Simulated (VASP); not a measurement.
# Hf7AuO16 (a cell with a defect) in VASP: notebook, part 3 of 3

VASP 6.6.1. The steps go on from the part before.

### 4 Electric field gradients, r2SCAN

Contents of POSCAR:

```
Hf7AuO16
1.0
    0.0000000000      5.1150000000      5.1150000000
    5.1150000000      0.0000000000      5.1150000000
    5.1150000000      5.1150000000      0.0000000000
Au Hf O
1 7 16
Direct
    0.0000000000      0.0000000000      0.0000000000
    0.0000000000      0.0000000000      0.5000000000
    0.0000000000      0.5000000000      0.0000000000
    0.0000000000      0.5000000000      0.5000000000
    0.5000000000      0.0000000000      0.0000000000
    0.5000000000      0.0000000000      0.5000000000
    0.5000000000      0.5000000000      0.0000000000
    0.5000000000      0.5000000000      0.5000000000
    0.1314676917      0.1314676917      0.1314676917
    0.1314676917      0.1314676917      0.6055969248
    0.1314676917      0.6055969248      0.1314676917
    0.1300126197      0.6233291268      0.6233291268
    0.6055969248      0.1314676917      0.1314676917
    0.6233291268      0.1300126197      0.6233291268
    0.6233291268      0.6233291268      0.1300126197
    0.6233291268      0.6233291268      0.6233291268
    0.3766708732      0.3766708732      0.3766708732
    0.3766708732      0.3766708732      0.8699873803
    0.3766708732      0.8699873803      0.3766708732
    0.3944030752      0.8685323083      0.8685323083
    0.8699873803      0.3766708732      0.3766708732
    0.8685323083      0.3944030752      0.8685323083
    0.8685323083      0.8685323083      0.3944030752
    0.8685323083      0.8685323083      0.8685323083
```

Contents of INCAR.step1:

```
SYSTEM = Hf7AuO16
ALGO = Normal
EDIFF = 1E-4
ENCUT = 520
GGA = PE
ISMEAR = -1
LASPH = .TRUE.
LCHARG = .FALSE.
LREAL = Auto
LWAVE = .TRUE.
NBANDS = 106
NELECT = 178.0
NELM = 80
PREC = Accurate
SIGMA = 0.01
```

Contents of INCAR.step2:

```
SYSTEM = Hf7AuO16
ALGO = Normal
EDIFF = 1E-8
ENCUT = 520
ISIF = 2
ISMEAR = -1
ISTART = 1
LASPH = .TRUE.
LCHARG = .FALSE.
LEFG = .TRUE.
LMIXTAU = .TRUE.
LREAL = Auto
LWAVE = .FALSE.
METAGGA = R2SCAN
NBANDS = 106
NELECT = 178.0
NELM = 80
PREC = Accurate
SIGMA = 0.01
```

Contents of KPOINTS:

```
k-points
0
G
  3 3 3
  0 0 0
```

Potentials or basis: VASP PAW PBE potentials, release 64 (Au, Hf_pv, O).

Started as:

```sh
> cat potpaw_PBE.64/Au/POTCAR potpaw_PBE.64/Hf_pv/POTCAR potpaw_PBE.64/O/POTCAR > POTCAR
> cp INCAR.step1 INCAR
> mpirun -np 1 vasp_std > vasp.out
> cp INCAR.step2 INCAR
> mpirun -np 1 vasp_std > vasp.out
```

OUTCAR:

```text
SYSTEM = Hf7AuO16
   EDIFF = 1E-8
   ENCUT = 520
   ISIF = 2
   ISMEAR = -1
   ISTART = 1
   LASPH = .TRUE.
   LREAL = Auto
   METAGGA = R2SCAN
   NELECT = 178.0
   NELM = 80
   PREC = Accurate

 ion  position               nearest neighbor table
   1  0.000  0.000  0.000-   9 2.33  24 2.33  11 2.33  13 2.33  20 2.33  22 2.33  23 2.33  10 2.33
                             5 3.62   2 3.62   3 3.62   2 3.62   4 3.62   6 3.62   3 3.62   4 3.62
   2  0.000  0.000  0.500-  10 2.18  23 2.18   9 2.18  24 2.18  19 2.22  21 2.22  12 2.22  14 2.22
                             6 3.62   1 3.62   4 3.62   1 3.62   3 3.62   5 3.62   3 3.62   4 3.62
   3  0.000  0.500  0.000-  11 2.18  22 2.18   9 2.18  24 2.18  18 2.22  21 2.22  12 2.22  15 2.22
                             7 3.62   1 3.62   4 3.62   2 3.62   4 3.62   8 3.62   1 3.62   2 3.62
   4  0.000  0.500  0.500-  10 2.18  11 2.18  22 2.18  23 2.18  16 2.22  17 2.22  12 2.22  21 2.22
                             8 3.62   2 3.62   3 3.62   1 3.62   3 3.62   7 3.62   1 3.62   2 3.62
   5  0.500  0.000  0.000-  13 2.18  20 2.18   9 2.18  24 2.18  18 2.22  19 2.22  14 2.22  15 2.22
                             7 3.62   1 3.62   6 3.62   2 3.62   6 3.62   8 3.62   3 3.62   7 3.62
   6  0.500  0.000  0.500-  10 2.18  13 2.18  20 2.18  23 2.18  16 2.22  17 2.22  14 2.22  19 2.22
                             8 3.62   2 3.62   5 3.62   1 3.62   5 3.62   7 3.62   4 3.62   7 3.62
   7  0.500  0.500  0.000-  11 2.18  13 2.18  20 2.18  22 2.18  16 2.22  17 2.22  15 2.22  18 2.22
                             8 3.62   3 3.62   5 3.62   4 3.62   6 3.62   8 3.62   1 3.62   5 3.62
   8  0.500  0.500  0.500-  12 2.19  14 2.19  15 2.19  18 2.19  19 2.19  21 2.19  17 2.19  16 2.19
                             7 3.62   4 3.62   6 3.62   3 3.62   5 3.62   7 3.62   2 3.62   5 3.62
   9  0.131  0.131  0.131-   2 2.18   3 2.18   5 2.18   1 2.33
  10  0.131  0.131  0.606-   2 2.18   4 2.18   6 2.18   1 2.33
  11  0.131  0.606  0.131-   3 2.18   4 2.18   7 2.18   1 2.33
  12  0.130  0.623  0.623-   8 2.19   3 2.22   2 2.22   4 2.22
  13  0.606  0.131  0.131-   5 2.18   6 2.18   7 2.18   1 2.33
  14  0.623  0.130  0.623-   8 2.19   5 2.22   2 2.22   6 2.22
[... 8 lines left out ...]
  23  0.869  0.869  0.394-   2 2.18   4 2.18   6 2.18   1 2.33
  24  0.869  0.869  0.869-   2 2.18   3 2.18   5 2.18   1 2.33

  LATTYP: Found a face centered cubic cell.
 ALAT       =    10.2300000000

  Lattice vectors:

 A1 = (   0.0000000000,   5.1150000000,   5.1150000000)
 A2 = (   5.1150000000,   0.0000000000,   5.1150000000)
 A3 = (   5.1150000000,   5.1150000000,   0.0000000000)

Analysis of symmetry for initial positions (statically):
=====================================================================
 Subroutine PRICEL returns:
 Original cell was already a primitive cell.

 Routine SETGRP: Setting up the symmetry group for a
 face centered cubic supercell.

 Subroutine GETGRP returns: Found 48 space group operations
 (whereof 48 operations were pure point group operations)
 out of a pool of 48 trial point group operations.

The static configuration has the point symmetry O_h .

Analysis of symmetry for dynamics (positions and initial velocities):
=====================================================================
 Subroutine PRICEL returns:
 Original cell was already a primitive cell.

 Routine SETGRP: Setting up the symmetry group for a
 face centered cubic supercell.

 Subroutine GETGRP returns: Found 48 space group operations
 (whereof 48 operations were pure point group operations)
 out of a pool of 48 trial point group operations.

The dynamic configuration has the point symmetry O_h .

[... 165 lines left out ...]
  free energy    TOTEN  =      -534.58260464 eV

  energy without entropy =     -534.56859005  energy(sigma->0) =     -534.57559735

 E-fermi :   4.5715     XC(G=0): -12.4893

 val. band max:        4.5650411599   @ k =  -0.3333   0.3333   0.0000
 cond. band min:       4.5883827517   @ k =   0.3333   0.0000   0.0000
 fundamental gap:      0.0233415918
 Fermi energy:         4.5715028489

 k-point     1 :       0.0000    0.0000    0.0000
  band No.  band energies     occupation
      1     -27.3638      2.00000
      2     -27.3537      2.00000
      3     -27.3537      2.00000
      4     -27.3537      2.00000
      5     -27.2827      2.00000
      6     -27.2827      2.00000
[... 405 lines left out ...]
    100       9.1690      0.00000
    101       9.2072      0.00000
 [bands above 101 left out]

------------------------ aborting loop because EDIFF is reached ----------------------------------------

  FORCE on cell =-STRESS in cart. coord.  units (eV):
  Direction    XX          YY          ZZ          XY          YZ          ZX
  --------------------------------------------------------------------------------------
  -------------------------------------------------------------------------------------
  Total       -0.8199581     -0.8199581     -0.8199581     -0.0000000     -0.0000000      0.0000000
  in kB       -4.9083476     -4.9083476     -4.9083476     -0.0000000     -0.0000000      0.0000000
  external PRESSURE =      -4.9083476 kB  Pullay stress =       0.0000000 kB

 VOLUME and BASIS-vectors are now :
 -----------------------------------------------------------------------------
  energy-cutoff  :      520.00
  volume of cell :      267.65
      direct lattice vectors                 reciprocal lattice vectors
     0.000000000  5.115000000  5.115000000    -0.097751711  0.097751711  0.097751711
     5.115000000  0.000000000  5.115000000     0.097751711 -0.097751711  0.097751711
     5.115000000  5.115000000  0.000000000     0.097751711  0.097751711 -0.097751711

 POSITION                                       TOTAL-FORCE (eV/Angst)
 -----------------------------------------------------------------------------------
      0.00000      0.00000      0.00000        -0.000000      0.000000      0.000000
      2.55750      2.55750      0.00000         0.000000     -0.000000      0.000000
      2.55750      0.00000      2.55750         0.000000      0.000000      0.000000
      5.11500      2.55750      2.55750         0.000000      0.000000      0.000000
      0.00000      2.55750      2.55750         0.000000     -0.000000      0.000000
      2.55750      5.11500      2.55750        -0.000000      0.000000      0.000000
[... 16 lines left out ...]
      6.45991      6.45991      8.88509         0.079444      0.079444     -0.079444
      8.88509      8.88509      8.88509        -0.079444     -0.079444     -0.079444
 -----------------------------------------------------------------------------------
    total drift:                               -0.000000     -0.000000      0.000000

  FREE ENERGIE OF THE ION-ELECTRON SYSTEM (eV)
  ---------------------------------------------------
  free  energy   TOTEN  =      -534.5826046448 eV

  energy  without entropy=     -534.5685900472  energy(sigma->0) =     -534.57559735

 Electric field gradients (V/A^2)
---------------------------------------------------------------------
 ion       V_xx      V_yy      V_zz      V_xy      V_xz      V_yz
---------------------------------------------------------------------
   1       0.000     0.000     0.000     0.000     0.000     0.000
   2      18.478    18.478   -36.956   -47.499    -0.000    -0.000
   3      18.478   -36.956    18.478    -0.000   -47.499    -0.000
   4     -36.956    18.478    18.478    -0.000    -0.000    47.497
   5     -36.956    18.478    18.478    -0.000    -0.000   -47.499
   6      18.478   -36.956    18.478    -0.000    47.497    -0.000
[... 16 lines left out ...]
  23      -0.000    -0.000     0.001    21.576   -21.573   -21.573
  24      -0.000    -0.000    -0.000    21.576    21.576    21.576
---------------------------------------------------------------------

 Electric field gradients after diagonalization (V/A^2)
 (convention: |V_zz| > |V_xx| > |V_yy|)
----------------------------------------------------------------------
 ion       V_xx      V_yy      V_zz     asymmetry (V_yy - V_xx)/ V_zz
----------------------------------------------------------------------
   1      -0.000    -0.000     0.000       0.000
   2     -36.956   -29.021    65.977       0.120
   3     -36.956   -29.021    65.977       0.120
   4     -36.956   -29.019    65.976       0.120
   5     -36.956   -29.021    65.977       0.120
   6     -36.956   -29.019    65.976       0.120
[... 16 lines left out ...]
  23     -21.576   -21.572    43.148       0.000
  24     -21.576   -21.576    43.152       0.000
----------------------------------------------------------------------

           NMR quadrupolar parameters

 Cq : quadrupolar parameter    Cq=e*Q*V_zz/h
 eta: asymmetry parameters     (V_yy - V_xx)/ V_zz
 Q  : nuclear electric quadrupole moment in mb (millibarn)
----------------------------------------------------------------------
 ion       Cq(MHz)       eta       Q (mb)
----------------------------------------------------------------------
   1       0.000       0.000       1.000
   2       0.160       0.120       1.000
   3       0.160       0.120       1.000
   4       0.160       0.120       1.000
   5       0.160       0.120       1.000
   6       0.160       0.120       1.000
[... 16 lines left out ...]
  23       0.104       0.000       1.000
  24       0.104       0.000       1.000
----------------------------------------------------------------------
```

Wall time 19 min (1 thread of Intel Xeon Platinum 8259CL at 2.50GHz (Skylake/Cascade Lake), shared host); peak memory 0.48 GiB.

What came out:

```
Free energy                             : -534.5826 eV
Largest force                           : 0.138 eV/Å
Largest electric field gradient by atom : Au -0.0; Hf +66.0, -0.0 (each value once); O +43.2, +43.1, -2.0, -1.9 (each value once) V/Å²
```

Forces in eV/Å, atoms in the order of the input:
```
Au   0.000  0.000  0.000
Hf   0.000  0.000  0.000
Hf   0.000  0.000  0.000
Hf   0.000  0.000  0.000
Hf   0.000  0.000  0.000
Hf   0.000  0.000  0.000
Hf   0.000  0.000  0.000
Hf   0.000  0.000  0.000
O    0.079  0.079  0.079
O   -0.079 -0.079  0.079
O   -0.079  0.079 -0.079
O   -0.015  0.015  0.015
O    0.079 -0.079 -0.079
O    0.015 -0.015  0.015
O    0.015  0.015 -0.015
O   -0.015 -0.015 -0.015
O    0.015  0.015  0.015
O   -0.015 -0.015  0.015
O   -0.015  0.015 -0.015
O   -0.079  0.079  0.079
O    0.015 -0.015 -0.015
O    0.079 -0.079  0.079
O    0.079  0.079 -0.079
O   -0.079 -0.079 -0.079
```

Electric field gradients, principal values (V/Å²):
```csv
atom,least,middle,greatest (by size)
1 Au,0.000,0.000,0.000
2 Hf,-29.021,-36.956,65.977
3 Hf,-29.021,-36.956,65.977
4 Hf,-29.019,-36.956,65.976
5 Hf,-29.021,-36.956,65.977
6 Hf,-29.019,-36.956,65.976
7 Hf,-29.019,-36.956,65.976
8 Hf,0.000,0.000,-0.001
9 O,-21.576,-21.576,43.152
10 O,-21.572,-21.576,43.148
11 O,-21.572,-21.576,43.148
12 O,0.974,0.978,-1.952
13 O,-21.572,-21.576,43.148
14 O,0.974,0.978,-1.952
15 O,0.974,0.978,-1.952
16 O,0.973,0.973,-1.947
17 O,0.973,0.973,-1.947
18 O,0.974,0.978,-1.952
19 O,0.974,0.978,-1.952
20 O,-21.572,-21.576,43.148
21 O,0.974,0.978,-1.952
22 O,-21.572,-21.576,43.148
23 O,-21.572,-21.576,43.148
24 O,-21.576,-21.576,43.152
```

Caveat: the cell carries a net charge on a neutralising background, which shifts energy and pressure; the cell is charged against a uniform background, so pressure and absolute levels hang on convention; without QUAD_EFG the Cq values of the log hold for a quadrupole moment of 1 mb, not for the nuclei; the PAW data sets were made with another functional, which shifts forces and pressure a little; spin-orbit coupling is left out, which moves the levels of the heavy elements.
